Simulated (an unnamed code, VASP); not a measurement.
Mg2Si in VASP and in the unnamed code

```xyz
3
Lattice="0.0000 3.2162 3.2162 3.2162 0.0000 3.2162 3.2162 3.2162 0.0000" Properties=species:S:1:pos:R:3 pbc="T T T"
Mg    1.6081    1.6081    1.6081
Mg    4.8242    4.8242    4.8242
Si    0.0000    0.0000    0.0000
```

Change from the starting cell: volume scaled by 1.02.

Alike in both runs: task single point; functional PBE; k mesh 9 × 9 × 9; occupations fermi-dirac, width 0.05 eV; no spin polarisation.

|  | VASP | unnamed code |
| --- | --- | --- |
| version | VASP 6.6.1 | unnamed code |
| potentials or method | VASP PAW PBE potentials, release 64 (Mg, Si), cutoff 600 eV | all-electron LAPW, scalar-relativistic |

```tsv
	VASP	unnamed code	unnamed code less VASP
pressure (GPa)	-1.7	-1.6	+0.10
```

The unnamed code ran all-electron here, and VASP with PAW potentials.

Run times:

|  | VASP | unnamed code |
| --- | --- | --- |
| wall time | not given | 3.9 s |
| run on | 1 core | 1 thread |
| processor | Intel Xeon Platinum 8375C (Ice Lake) | Intel Xeon 6975P-C (Granite Rapids) |
| launch command | `mpirun -np 1 vasp_std > vasp.out` | `dft run input.yaml --threads 1 --pin off --max-ram 4096MiB --backend cpu --events-out ev --progress --plain --runs-dir out` |

Each time is that of a single run on a host shared with other jobs, which can slow it. A run may also have computed things that aren't shown. The unnamed code was a development build.
